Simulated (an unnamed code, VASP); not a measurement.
## Two plane-wave programs on CrO2

The input INCAR:

```
SYSTEM = CrO2
PREC     = Accurate       ! precision mode
ENCUT    = 600            ! plane-wave cutoff, eV
EDIFF    = 1E-6           ! SCF threshold, eV
ISMEAR   = -1             ! smearing method
SIGMA    = 0.05           ! smearing width, eV
LREAL    = .False.        ! projectors in reciprocal space
LASPH    = .True.         ! aspherical terms in the spheres
NELM     = 150            ! most SCF steps
ALGO     = Normal         ! electronic algorithm
ISIF     = 3              ! what is computed and relaxed
LWAVE    = .False.        ! write WAVECAR
LCHARG   = .False.        ! write CHGCAR
ISPIN    = 2              ! spin polarisation
MAGMOM   = 3 0 0          ! initial moments
LORBIT   = 11             ! projections on sites
LMAXMIX  = 4              ! l up to which the mixer works
GGA      = B5             ! functional
ALDAX    = 1.0          
AGGAX    = 1.0          
AGGAC    = 1.0          
ALDAC    = 0.0          
IBRION   = 2              ! ionic algorithm
NSW      = 60             ! ionic steps
EDIFFG   = -0.01          ! ionic threshold
```

The input KPOINTS:

```
regular mesh
0
Gamma
  7 7 7
  0 0 0
```

Contents of POSCAR:

```
CrO2
1.0
    0.0000000000      2.3830650000      2.3830650000
    2.3830650000      0.0000000000      2.3830650000
    2.3830650000      2.3830650000      0.0000000000
Cr O
1 2
Direct
    0.0000000000      0.0000000000      0.0000000000
    0.2500000000      0.2500000000      0.2500000000
    0.7500000000      0.7500000000      0.7500000000
```

File input.yaml:

```yaml
crystal:
  lattice:
    - [0.0, 2.383065, 2.383065]
    - [2.383065, 0.0, 2.383065]
    - [2.383065, 2.383065, 0.0]
  atoms:
    - { symbol: Cr, position: [0.0, 0.0, 0.0], spin: 3.0 }
    - { symbol: O, position: [0.25, 0.25, 0.25] }
    - { symbol: O, position: [0.75, 0.75, 0.75] }
hamiltonian:
  xc: blyp
  pseudopotentials: { kind: paw }
magnetization:
  spin_polarized: true
kpoints:
  mp_grid: { grid: [7, 7, 7] }
scf:
  occupations: { method: fermi_dirac, width: 0.05 }
output:
  forces: true
  stress: true
  eigenvalues: true
  write_density: true
  write_potential: true
  elf: true
  volumetric_format: npy
relax:
  f_tol: 0.01
  max_steps: 40
  cell: { stress_tol: 0.05 }
```

Alike in both runs: task relaxation of cell and atoms; functional BLYP; k mesh 7 × 7 × 7; occupations fermi-dirac, width 0.05 eV; collinear spin.

|  | VASP | unnamed code |
| --- | --- | --- |
| version | VASP 6.6.1 | unnamed code |
| potentials or method | VASP PAW PBE potentials, release 64 (Cr_pv, O) | unnamed-code PAW |
| plane-wave cutoff (eV) | 600 | 420 |
| valence electrons in the cell | 24 | 26 |

The unnamed code gave:

- gap on the k mesh at the Fermi level, each at its own relaxed structure (eV): 0.74
- net moment per atom (μB): 0.67
- size of the moment on the site where the two differ most (μB): 1.89
- relaxed volume (Å³/atom): 8.99
- relaxed length of the cell vector where the two differ most in proportion (Å): 3.366

Which values does VASP return?

gap on the k mesh at the Fermi level, each at its own relaxed structure (eV): 0.68; net moment per atom (μB): 0.67; size of the moment on the site where the two differ most (μB): 2.16; relaxed volume (Å³/atom): 9.00; relaxed length of the cell vector where the two differ most in proportion (Å): 3.368.

VASP's potentials were made for PBE, not for BLYP. Site moments also hang on the region over which each program counts them. VASP's potentials hold 24 valence electrons a cell and the unnamed code's 26, so a difference there can come from the potentials and not from the codes.

Noted on the unnamed code's run: Pulay correction over one GPa; odd divisions of the mesh miss points on the zone boundary, where band edges often lie, so the gap on the mesh can be too wide; the plane-wave basis is chosen anew once the cell has moved, so the energies of steps on either side of that aren't comparable.

How long it took:

|  | VASP | unnamed code |
| --- | --- | --- |
| wall time | not given | 4.3 s |
| run on | 1 core | 2 threads |
| processor | Intel Xeon 8259CL | Arm Neoverse V1 |
| launch command | `mpirun -np 1 vasp_std > vasp.out` | `dft run input.yaml --threads 2 --pin off --max-ram 5632MiB --backend cpu --events-out ev --progress --plain --runs-dir out` |

Each run was timed once on a shared host, so it is rough. The unnamed code's time covers its whole relaxation, of 4 steps. The unnamed code was a development build.
